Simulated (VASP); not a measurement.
# GaSb (I-4m2) in VASP: further runs

Runs on GaSb. Level: PBEsol. Tasks: single point.

All numbers are computed with VASP 6.6.1; they aren't measurements. Logs are shortened: lines on timing, memory, paths and dates and some standing lists are left out, and cuts for length are marked.

### Step 1. The cell of the first run

Symmetry: I-4m2, No. 119, tetragonal system. The conventional cell has a = 4.537 Å, b = 4.537 Å, c = 6.111 Å, α = 90.00°, β = 90.00°, γ = 90.00°. Ga (site symmetry -4m2) has 4 Sb at 2.74 Å within 3.6 Å. Sb (site symmetry -4m2) has 4 Ga at 2.74 Å within 3.6 Å.

### Step 2. Single point, PBEsol (strain +0.050 along x and y, +0.000 along z)

INCAR reads:

```
SYSTEM = GaSb
PREC = Accurate
ENCUT = 520
EDIFF = 1E-7
ISMEAR = 0
SIGMA = 0.15
LREAL = .FALSE.
LASPH = .TRUE.
NELM = 60
ALGO = Normal
ISIF = 2
LWAVE = .FALSE.
LCHARG = .FALSE.
GGA = PS
NBANDS = 16
```

KPOINTS reads:

```
regular mesh
0
G
  18 18 18
  0 0 0
```

POSCAR reads:

```
GaSb
1.0
    0.0000000000      3.2083948021      3.0556140972
    3.2083948021      0.0000000000      3.0556140972
    3.2083948021      3.2083948021      0.0000000000
Ga Sb
1 1
Direct
    0.0000000000      0.0000000000      0.0000000000
    0.7500000000      0.7500000000      0.7500000000
```

Potentials or basis: VASP PAW PBE potentials, release 64 (Ga_d, Sb).

Started as:

```
cat potpaw_PBE.64/Ga_d/POTCAR potpaw_PBE.64/Sb/POTCAR > POTCAR
mpirun -np 1 vasp_std > vasp.out
```

OUTCAR:

```text
SYSTEM = GaSb
   PREC = Accurate
   ENCUT = 520
   EDIFF = 1E-7
   ISMEAR = 0
   LREAL = .FALSE.
   LASPH = .TRUE.
   NELM = 60
   ISIF = 2
   GGA = PS

 ion  position               nearest neighbor table
   1  0.000  0.000  0.000-   2 2.74   2 2.74   2 2.74   2 2.74
   2  0.750  0.750  0.750-   1 2.74   1 2.74   1 2.74   1 2.74

  LATTYP: Found a body centered tetragonal cell.
 ALAT       =     4.5373554426
 C/A-ratio  =     1.3468700594

  Lattice vectors:

 A1 = (   0.0000000000,  -3.2083948021,  -3.0556140972)
 A2 = (   0.0000000000,   3.2083948021,  -3.0556140972)
 A3 = (   3.2083948021,   0.0000000000,   3.0556140972)

Analysis of symmetry for initial positions (statically):
=====================================================================
 Subroutine PRICEL returns:
 Original cell was already a primitive cell.

 Routine SETGRP: Setting up the symmetry group for a
 body centered tetragonal supercell.

 Subroutine GETGRP returns: Found  8 space group operations
 (whereof  8 operations were pure point group operations)
 out of a pool of 16 trial point group operations.

The static configuration has the point symmetry D_2d.

Analysis of symmetry for dynamics (positions and initial velocities):
=====================================================================
 Subroutine PRICEL returns:
 Original cell was already a primitive cell.

 Routine SETGRP: Setting up the symmetry group for a
 body centered tetragonal supercell.

 Subroutine GETGRP returns: Found  8 space group operations
 (whereof  8 operations were pure point group operations)
 out of a pool of 16 trial point group operations.

The dynamic configuration has the point symmetry D_2d.

 Subroutine INISYM returns: Found  8 space group operations
 (whereof  8 operations are pure point group operations),
 and found     1 'primitive' translations

----------------------------------------------------------------------------------------

                                     Primitive cell

  volume of cell :      62.9077

  direct lattice vectors                    reciprocal lattice vectors
     0.000000000  3.208394802  3.055614097    -0.155841170  0.155841170  0.163633229
     3.208394802  0.000000000  3.055614097     0.155841170 -0.155841170  0.163633229
     3.208394802  3.208394802  0.000000000     0.155841170  0.155841170 -0.163633229

  length of vectors
     4.430640441  4.430640441  4.537355443     0.274497312  0.274497312  0.274497312

  position of ions in fractional coordinates (direct lattice)
     0.000000000  0.000000000  0.000000000
     0.750000000  0.750000000  0.750000000

  ion indices of the primitive-cell ions
   primitive index   ion index
                 1           1
                 2           2

----------------------------------------------------------------------------------------

 KPOINTS: regular mesh

Automatic generation of k-mesh.
 Grid dimensions read from file:
 generate k-points for:   18   18   18

 Generating k-lattice:

  Cartesian coordinates                     Fractional coordinates (reciprocal lattice)
    -0.008657843  0.008657843  0.009090735     0.055555556 -0.000000000  0.000000000
     0.008657843 -0.008657843  0.009090735    -0.000000000  0.055555556  0.000000000
     0.008657843  0.008657843 -0.009090735     0.000000000  0.000000000  0.055555556

  Length of vectors
     0.015249851  0.015249851  0.015249851

  Shift w.r.t. Gamma in fractional coordinates (k-lattice)
     0.000000000  0.000000000  0.000000000

 Subroutine IBZKPT returns following result:
 ===========================================

 Found    480 irreducible k-points:

 Following reciprocal coordinates:
            Coordinates               Weight
  0.000000  0.000000  0.000000      1.000000
  0.055556 -0.000000  0.000000      8.000000
  0.111111 -0.000000  0.000000      8.000000
  0.166667  0.000000  0.000000      8.000000
  0.222222  0.000000  0.000000      8.000000
  0.277778  0.000000  0.000000      8.000000
[... 16 lines left out ...]
 -0.277778  0.055556  0.000000      8.000000
 -0.222222  0.055556  0.000000      8.000000
 [... further k-points ...]
   k-points           NKPTS =    480   k-points in BZ     NKDIM =    480   number of bands    NBANDS=     16
   number of dos      NEDOS =    301   number of ions     NIONS =      2
   total plane-waves  NPLWV =  46656
   dimension x,y,z NGX =    36 NGY =   36 NGZ =   36
   dimension x,y,z NGXF=    72 NGYF=   72 NGZF=   72
   ions per type =               1   1
   NGX,Y,Z   is equivalent  to a cutoff of  13.51, 13.51, 13.19 a.u.
   NGXF,Y,Z  is equivalent  to a cutoff of  27.02, 27.02, 26.38 a.u.
 SYSTEM =  GaSb
   PREC   = accura    normal or accurate (medium, high low for compatibility)
   ISTART =      0    job   : 0-new  1-cont  2-samecut
   ICHARG =      2    charge: 1-file 2-atom 10-const
   ISPIN  =      1    spin polarized calculation?
   LNONCOLLINEAR =      F non collinear calculations
   LSORBIT =      F    spin-orbit coupling
   LASPH  =      T    aspherical Exc in radial PAW
   ENCUT  =  520.0 eV  38.22 Ry    6.18 a.u.   8.24  8.24  8.44*2*pi/ulx,y,z
   NELM   =     60;   NELMIN=  2; NELMDL= -5     # of ELM steps
   EDIFF  = 0.1E-06   stopping-criterion for ELM
   LREAL  =      F    real-space projection
   EDIFFG = 0.1E-05   stopping-criterion for IOM
   NSW    =      0    number of steps for IOM
   IBRION =     -1    ionic relax: 0-MD 1-quasi-New 2-CG
   NFREE  =      0    steps in history (QN), initial steepest desc. (CG)
   ISIF   =      2    stress and relaxation
   ISYM   =      2    0-nonsym 1-usesym 2-fastsym
   POTIM  = 0.5000    time-step for ionic-motion
   TEBEG  =    0.0;   TEEND  =   0.0 temperature during run
   PSTRESS=    0.0 pullay stress
   NELECT =      18.0000    total number of electrons
   NUPDOWN=      -1.0000    fix difference up-down
   EMIN   =  10.00;   EMAX   =-10.00  energy-range for DOS
   EFERMI =   0.00;   METHOD = LEGACY
   ISMEAR =     0;   SIGMA  =   0.15  broadening in eV -4-tet -1-fermi 0-gaus
   EFERMI_NEDOS =   21; number of points for ismear=-14 and -15
   IALGO  =     38    algorithm
   IMIX   =      4    mixing-type and parameters
     AMIX     =   0.40;   BMIX     =  1.00
     AMIX_MAG =   1.60;   BMIX_MAG =  1.00
  volume/ion in A,a.u.               =      31.45       212.26
  Fermi-wavevector in a.u.,A,eV,Ry     =   1.078775  2.038590 15.833861  1.163756
  Thomas-Fermi vector in A             =   2.214723
   LORBIT       =      0    0 simple, 1 ext, 2 COOP (PROOUT), +10 PAW based schemes
   GGA     = PS    functional components
   LHFCALC =     F    Hartree Fock is set to
   AEXX    =    0.0000 exact exchange contribution
   IVDW    =     0    specifies the selected vdW correction
   LEPSILON=     F    determine dielectric tensor
   LRPA    =     F    only Hartree local field effects (RPA)
 non-spin polarized calculation
 Gauss-broadening in eV      SIGMA  =   0.15
  energy-cutoff  :      520.00
  volume of cell :       62.91
 maximum number of plane-waves:      1727
 NGX is ok and might be reduce to    36

 number of electron      18.0000006 magnetization

 Free energy of the ion-electron system (eV)
  ---------------------------------------------------
  ext. energy  EPLUGINS =         0.00000000
  ---------------------------------------------------
  free energy    TOTEN  =        -8.06663687 eV

  energy without entropy =       -8.06608589  energy(sigma->0) =       -8.06636138

 E-fermi :   3.9205     XC(G=0):  -8.8664

 val. band max:        3.8345699161   @ k =   0.0556  -0.0000   0.0000
 cond. band min:       3.9618404371   @ k =   0.5000   0.0000   0.0000
 fundamental gap:      0.1272705210
 Fermi energy:         3.9204728936

 k-point     1 :       0.0000    0.0000    0.0000
  band No.  band energies     occupation
      1     -11.0212      2.00000
      2     -11.0212      2.00000
      3     -11.0143      2.00000
      4     -10.9856      2.00000
      5     -10.9780      2.00000
      6      -7.0652      2.00000
[... 8 lines left out ...]
     15      11.8605      0.00000
     16      12.5309      0.00000

 k-point     2 :       0.0556   -0.0000    0.0000
  band No.  band energies     occupation
      1     -11.0214      2.00000
      2     -11.0209      2.00000
      3     -11.0143      2.00000
      4     -10.9857      2.00000
      5     -10.9780      2.00000
      6      -7.0368      2.00000
[... 8 lines left out ...]
     15      11.6343      0.00000
     16      12.1537      0.00000

 k-point     3 :       0.1111   -0.0000    0.0000
  band No.  band energies     occupation
      1     -11.0224      2.00000
      2     -11.0201      2.00000
      3     -11.0142      2.00000
      4     -10.9858      2.00000
      5     -10.9780      2.00000
      6      -6.9526      2.00000
[... 8 lines left out ...]
     15      11.3107      0.00000
     16      11.7387      0.00000

 k-point     4 :       0.1667    0.0000    0.0000
  band No.  band energies     occupation
      1     -11.0244      2.00000
      2     -11.0189      2.00000
      3     -11.0137      2.00000
      4     -10.9859      2.00000
      5     -10.9780      2.00000
      6      -6.8150      2.00000
[... 8 lines left out ...]
     15      11.1123      0.00000
     16      11.4838      0.00000
[... 324 lines left out ...]
 k-point    22 :      -0.3333    0.0556    0.0000
  band No.  band energies     occupation
      1     -11.0346      2.00000
      2     -11.0146      2.00000
      3     -11.0096      2.00000
      4     -10.9857      2.00000
      5     -10.9778      2.00000
      6      -6.0613      2.00000
[... 8 lines left out ...]
     15      11.5303      0.00000
     16      12.4507      0.00000

 k-point    23 :      -0.2778    0.0556    0.0000
  band No.  band energies     occupation
      1     -11.0320      2.00000
      2     -11.0158      2.00000
      3     -11.0103      2.00000
      4     -10.9857      2.00000
      5     -10.9781      2.00000
      6      -6.3086      2.00000
[... 8 lines left out ...]
     15      11.0556      0.00000
     16      12.1140      0.00000

 k-point    24 :      -0.2222    0.0556    0.0000
  band No.  band energies     occupation
      1     -11.0292      2.00000
      2     -11.0172      2.00000
      3     -11.0111      2.00000
      4     -10.9857      2.00000
      5     -10.9783      2.00000
      6      -6.5411      2.00000
[... 8 lines left out ...]
     15      10.7944      0.00000
     16      11.8391      0.00000

 [... further k-points ...]

------------------------ aborting loop because EDIFF is reached ----------------------------------------

  FORCE on cell =-STRESS in cart. coord.  units (eV):
  Direction    XX          YY          ZZ          XY          YZ          ZX
  --------------------------------------------------------------------------------------
  -------------------------------------------------------------------------------------
  Total       -1.7863087     -1.7863087     -1.0592183      0.0000000      0.0000000     -0.0000000
  in kB      -45.4949287    -45.4949287    -26.9768947      0.0000000      0.0000000     -0.0000000
  external PRESSURE =     -39.3222507 kB  Pullay stress =       0.0000000 kB

 VOLUME and BASIS-vectors are now :
 -----------------------------------------------------------------------------
  energy-cutoff  :      520.00
  volume of cell :       62.91
      direct lattice vectors                 reciprocal lattice vectors
     0.000000000  3.208394802  3.055614097    -0.155841170  0.155841170  0.163633229
     3.208394802  0.000000000  3.055614097     0.155841170 -0.155841170  0.163633229
     3.208394802  3.208394802  0.000000000     0.155841170  0.155841170 -0.163633229

 POSITION                                       TOTAL-FORCE (eV/Angst)
 -----------------------------------------------------------------------------------
      0.00000      0.00000      0.00000         0.000000      0.000000      0.000000
      4.81259      4.81259      4.58342        -0.000000     -0.000000     -0.000000
 -----------------------------------------------------------------------------------
    total drift:                               -0.000000     -0.000000     -0.000001

  FREE ENERGIE OF THE ION-ELECTRON SYSTEM (eV)
  ---------------------------------------------------
  free  energy   TOTEN  =        -8.0666368658 eV

  energy  without entropy=       -8.0660858916  energy(sigma->0) =       -8.06636138
```

Wall time 9.2 min (1 thread of Intel Xeon 6975P-C (Granite Rapids), shared host); peak memory 0.61 GiB.

Results:

```yaml
Free_energy: -8.0666 eV
Pressure: -3.9 GPa
Band_gap_on_the_k_mesh: 0.13 eV (least direct gap 0.24 eV)
```

Stress tensor (GPa, compression positive):
```
-4.55  0.00  0.00
 0.00 -4.55  0.00
 0.00  0.00 -2.70
```

Caveat: the cell differs from its parent crystal (strain +0.050 along x and y, +0.000 along z); the cell stands under tension; semilocal functionals underestimate gaps, and a narrow one can read as zero; the PAW data sets were made with another functional, which shifts forces and pressure a little; spin-orbit coupling is left out, which moves the levels of the heavy elements. A k mesh can miss the band edges.

### Step 3. Single point, PBEsol (strain -0.025 along x and y, +0.050 along z)

INCAR reads:

```
SYSTEM = GaSb
  PREC = Accurate
  ENCUT = 520
  EDIFF = 1E-7
  ISMEAR = 0
  SIGMA = 0.15
  LREAL = .False.
  LASPH = .True.
  NELM = 60
  ALGO = Normal
  ISIF = 2
  LWAVE = .False.
  LCHARG = .True.
  GGA = PS
  LELF = .True.
  LVHAR = .True.
  NBANDS = 16
```

KPOINTS reads:

```
regular mesh
0
Gamma
  18 18 18
  0 0 0
```

POSCAR reads:

```
GaSb
1.0
    0.0000000000      2.9792237448      3.2083948021
    2.9792237448      0.0000000000      3.2083948021
    2.9792237448      2.9792237448      0.0000000000
Ga Sb
1 1
Direct
    0.0000000000      0.0000000000      0.0000000000
    0.7500000000      0.7500000000      0.7500000000
```

Potentials or basis: VASP PAW PBE potentials, release 64 (Ga_d, Sb).

Started as:

```
cat potpaw_PBE.64/Ga_d/POTCAR potpaw_PBE.64/Sb/POTCAR > POTCAR
mpirun -np 1 vasp_std > vasp.out
```

Wall time 2.1 min (1 thread of Intel Xeon 6975P-C (Granite Rapids), shared host); peak memory 0.56 GiB.

The run converged. Its results:

```yaml
Free_energy: -8.1244 eV
Pressure: 0.2 GPa
Band_gap_on_the_k_mesh: zero (filled and empty bands touch)
```

Stress tensor (GPa, compression positive):
```
 1.39  0.00  0.00
 0.00  1.39  0.00
 0.00  0.00 -2.32
```

Levels at points of the mesh, in eV from the Fermi level:
| k point | band 6 | band 7 | band 8 | band 9 | band 10 | band 11 | band 12 | band 13 |
| --- | --- | --- | --- | --- | --- | --- | --- | --- |
| (0.00, 0.00, 0.00) | -11.73 | -0.53 | -0.22 | -0.05 | -0.05 | 2.51 | 2.51 | 2.73 |
| (0.50, 0.00, 0.00) | -10.09 | -6.62 | -1.66 | -1.06 | 0.08 | 3.41 | 3.73 | 6.16 |
| (0.50, 0.50, 0.00) | -9.44 | -7.28 | -2.49 | -2.49 | 1.02 | 1.27 | 8.43 | 8.43 |
| (0.50, 0.00, 0.50) | -9.16 | -6.93 | -2.97 | -2.90 | 0.45 | 0.80 | 8.20 | 8.25 |

Caveat: the cell differs from its parent crystal (strain -0.025 along x and y, +0.050 along z); semilocal functionals underestimate gaps, and a narrow one can read as zero; the PAW data sets were made with another functional, which shifts forces and pressure a little; spin-orbit coupling is left out, which moves the levels of the heavy elements.

The gap in the log of VASP goes by the Fermi energy; the results here count the filled bands.